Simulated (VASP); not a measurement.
Wanted: the native input for a VASP 6.6.1 run.

- Task: relaxation of cell and atoms
- Functional: PBE
- Potentials or basis: VASP PAW PBE potentials, release 64 (Al, Si, F)
- Cutoff: 600 eV
- k mesh: 4 × 4 × 2
- Occupations: gaussian, width 0.15 eV
- Spin: no spin polarisation
- Dipole correction: no
- Further INCAR settings: ALGO = Normal; EDIFF = 1e-07; IBRION = 2; EDIFFG = -0.08; NSW = 36; ISIF = 3

The structure of Al3Si2F lies in POSCAR:

```
Al3Si2F
1.0
    3.1722057000      0.0000000000      0.0000000000
    0.0000000000      3.1722057000      0.0000000000
    0.0000000000      0.0000000000      9.1559918800
Al Si F
3 2 1
Direct
    0.0000000000      0.0000000000      0.6746923900
    0.0000000000      0.0000000000      0.3274696500
    0.5000000000      0.5000000000      0.8249817500
    0.0000000000      0.0000000000      0.9999432600
    0.5000000000      0.5000000000      0.5015775000
    0.5000000000      0.5000000000      0.1713354600
```

The cell was generated, and may not be a known phase.

These files were run (other wordings do the same):

INCAR

```
SYSTEM = Al3Si2F
PREC = Accurate
ENCUT = 600
EDIFF = 1E-7
ISMEAR = 0
SIGMA = 0.15
LREAL = .False.
LASPH = .True.
NELM = 120
ALGO = Normal
ISIF = 3
LWAVE = .False.
LCHARG = .False.
GGA = PE
IBRION = 2
NSW = 36
EDIFFG = -0.08
GGA_COMPAT = .False.
NELMIN = 4
```

KPOINTS

```
Automatic mesh
0
Gamma
  4 4 2
  0 0 0
```

Potentials or basis: VASP PAW PBE potentials, release 64 (Al, Si, F).

Launch:

```console
$ cat potpaw_PBE.64/Al/POTCAR potpaw_PBE.64/Si/POTCAR potpaw_PBE.64/F/POTCAR > POTCAR
$ mpirun -np 1 vasp_std > vasp.out
```

Results of the run:

```
Relaxed volume                        : 15.87 Å³/atom
Relaxed cell                          : a = 3.243 Å, b = 3.243 Å, c = 9.055 Å, α = 90.00°, β = 90.00°, γ = 90.00°
Space group after relaxing (to 0.1 Å) : P4mm (No. 99)
Energy gained by relaxing             : 140.7 meV/atom
Ionic steps                           : 12
Pressure after relaxing               : 0.2 GPa
Largest force after relaxing          : 0.076 eV/Å
Band gap on the k mesh                : zero (bands 12 and 13 overlap by 3.77 eV)
```

Caveat: the k points lie up to 0.48 Å⁻¹ apart in the final cell, too coarse for converged energies and pressures of a metal; the highest band is partly filled, so the run has too few bands; the relaxation stopped at a loose force limit of 0.08 eV/Å, so its end isn't a converged minimum.

Run time: 3.5 min on 1 thread of Intel Xeon 8481C, on a shared host, peak memory 0.25 GiB.
